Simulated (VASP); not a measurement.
A run of VASP 6.6.1 is set up as follows.

File INCAR:

```
SYSTEM = BN
PREC = Accurate ; ENCUT = 600
EDIFF = 1E-6 ; ISMEAR = 0
SIGMA = 0.01 ; LREAL = .FALSE.
LASPH = .TRUE. ; NELM = 120
ALGO = Normal ; ISIF = 2
LWAVE = .FALSE. ; LCHARG = .TRUE.
GGA = CA ; LELF = .TRUE.
LVHAR = .TRUE. ; NBANDS = 16
GGA_COMPAT = .FALSE.
```

Contents of KPOINTS:

```
Automatic mesh
0
G
  10 10 4
  0 0 0
```

The input POSCAR:

```
BN
1.0
    2.4889407241      0.0000000000      0.0000000000
   -1.2444703620      2.1554858956      0.0000000000
    0.0000000000      0.0000000000      6.4943197696
B N
2 2
Direct
    0.3333333333      0.6666666667      0.2500000000
    0.6666666667      0.3333333333      0.7500000000
    0.3333333333      0.6666666667      0.7500000000
    0.6666666667      0.3333333333      0.2500000000
```

Potentials or basis: VASP PAW LDA potentials, release 64 (B, N).

Launch:

```bash
$ cat potpaw_LDA.64/B/POTCAR potpaw_LDA.64/N/POTCAR > POTCAR
$ mpirun -np 1 vasp_std > vasp.out
```

(1) Predict the band gap on the k mesh.

(2) Predict the pressure.

Results:

(1) 4.01 eV (least direct gap 4.47 eV).

(2) 0.3 GPa.

Run time: the LDA single point behind this (4 atoms in its input) took 17 s of wall time on one MPI rank of Intel Xeon 8481C. The host was shared with other jobs, which can slow a run.
